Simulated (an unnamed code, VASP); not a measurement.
**One calculation of Na2Al2O, two programs**

File INCAR:

```
ALGO = Normal ; EDIFF = 1E-7
EDIFFG = -0.04 ; ENCUT = 1130
GGA = PE ; GGA_COMPAT = False
IBRION = 2 ; ISIF = 3
ISMEAR = 0 ; LASPH = True
LCHARG = False ; LREAL = False
LWAVE = False ; NELM = 120
NELMIN = 4 ; NSW = 90
PREC = Accurate ; SIGMA = 0.1
```

The input KPOINTS:

```
k-points
0
Gamma
  6 6 6
```

POSCAR

```
Na2Al2O
1.0
   -1.8957647300      1.8957647300      4.5754706100
    1.8957647300     -1.8957647300      4.5754706100
    1.8957647300      1.8957647300     -4.5754706100
Na Al O
2 2 1
Direct
    0.6250064400      0.6250064400      0.0000000000
    0.3749935600      0.3749935600      0.0000000000
    0.2500000000      0.7500000000      0.5000000000
    0.7500000000      0.2500000000      0.5000000000
    0.0000000000      0.0000000000      0.0000000000
```

Input for the unnamed code:

```yaml
crystal:
  lattice:
    - [-1.89576473, 1.89576473, 4.57547061]
    - [1.89576473, -1.89576473, 4.57547061]
    - [1.89576473, 1.89576473, -4.57547061]
  atoms:
    - { symbol: Na, position: [0.62500644, 0.62500644, 0.0] }
    - { symbol: Na, position: [0.37499356, 0.37499356, 0.0] }
    - { symbol: Al, position: [0.25, 0.75, 0.5] }
    - { symbol: Al, position: [0.75, 0.25, 0.5] }
    - { symbol: O, position: [0.0, 0.0, 0.0] }
basis:
  ecutwfc: 420
kpoints:
  mp_grid: { grid: [6, 6, 6] }
hamiltonian:
  xc: pbe
scf:
  occupations: { method: gaussian, width: 0.1 }
  lower_state_search: "off"
output:
  forces: true
  stress: true
  eigenvalues: true
relax:
  adjacent_minimum: "off"
  f_tol: 0.04
  max_steps: 70
  cell: { stress_tol: 0.4 }
```

Change from the starting cell: species swapped into the GdNi2P2 type (I4/mmm, No. 139).

Alike in both runs: task relaxation of cell and atoms; functional PBE; k mesh 6 × 6 × 6; occupations gaussian, width 0.1 eV; no spin polarisation.

|  | VASP | unnamed code |
| --- | --- | --- |
| version | VASP 6.6.1 | unnamed code |
| potentials or method | VASP PAW PBE potentials, release 64 (Na_sv, Al, O) | scalar-relativistic, plane waves, PAW |
| plane-wave cutoff (eV) | 1130 | 420 |
| valence electrons in the cell | 30 | 30 |

```csv
,VASP,unnamed code,unnamed code less VASP
"gap on the k mesh at the Fermi level, each at its own relaxed structure (eV)",none,none,-
relaxed volume (Å³/atom),18.18,21.84,+3.664
relaxed length of the cell vector where the two differ most in proportion (Å),7.415,9.130,+1.7142
```

A gap of «none» marks a metal or a gap that the smearing closes. One of these differences is far larger than is usual between the two programs; its cause wasn't traced.

The k mesh is coarse, so the values compare programs but aren't converged. Noted on VASP's run: the volume moved by over 15 %.

Run times:

|  | unnamed code | VASP |
| --- | --- | --- |
| wall time | 99 s | not given |
| run on | 1 thread | 1 core |
| processor | Arm Neoverse V1 | Intel Xeon Platinum 8259CL (Skylake/Cascade Lake) |
| launch command | `dft run input.yaml --threads 1 --pin off --max-ram 2560MiB --backend cpu --events-out ev --progress --plain --runs-dir out` | `mpirun -np 1 vasp_std > vasp.out` |

Each time is that of a single run on a host shared with other jobs, which can slow it. The unnamed code's time covers its whole relaxation, of 26 steps. The unnamed code was a development build. These times show the scale of the cost.
